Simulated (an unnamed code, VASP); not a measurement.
## One calculation of YAl3N4, two programs

```xyz
8
Lattice="-3.2736 0.0000 0.0000 0.0000 5.7361 0.0222 1.6368 -2.8884 -5.1985" Properties=species:S:1:pos:R:3 pbc="T T T"
Y     0.0000    1.8692   -0.0435
Al   -1.6368    4.8060    0.0015
Al   -1.6368    0.9216   -2.6501
Al    0.0000    3.8653   -2.4824
N    -1.6368   -0.9939   -3.0383
N     0.0000    1.9373   -3.1796
N    -1.6368    0.7563   -0.7941
N     0.0000    3.9963   -0.5701
```

Alike in both runs: task single point; functional PBEsol; k mesh 10 × 6 × 10; occupations gaussian, width 0.02 eV; no spin polarisation.

```csv
,VASP,unnamed code
version,VASP 6.6.1,unnamed code
potentials or method,"VASP PAW PBE potentials, release 64 (Y_sv, Al, N)","scalar-relativistic, plane waves, PAW"
plane-wave cutoff (eV),600,600
valence electrons in the cell,40,40
```

The unnamed code gave:

```
gap on the k mesh at the Fermi level (eV) : 2.40
least direct gap on the mesh (eV)         : 2.98
pressure (GPa)                            : 0.0
rms of the force components (eV/Å)        : 0.000
```

Problem. What did VASP give for the same quantities?

Solution. gap on the k mesh at the Fermi level (eV): 2.40; least direct gap on the mesh (eV): 2.99; pressure (GPa): -0.2; rms of the force components (eV/Å): 0.007.

VASP's potentials were made for PBE, not for PBEsol, and the unnamed code warns of the same on its side. Atom by atom the forces differ by 0.007 eV/Å (rms over components).

Run times:

- unnamed code: 10 s of wall time on 4 threads of an Intel Xeon 6975P-C (Granite Rapids), started by `dft run input.yaml --threads 4 --pin off --max-ram 12288MiB --backend cpu --events-out ev --progress --plain --runs-dir out`.

Each time is that of a single run on a shared host, so it is rough. A time includes anything else that the run computed. The unnamed code was a development build.
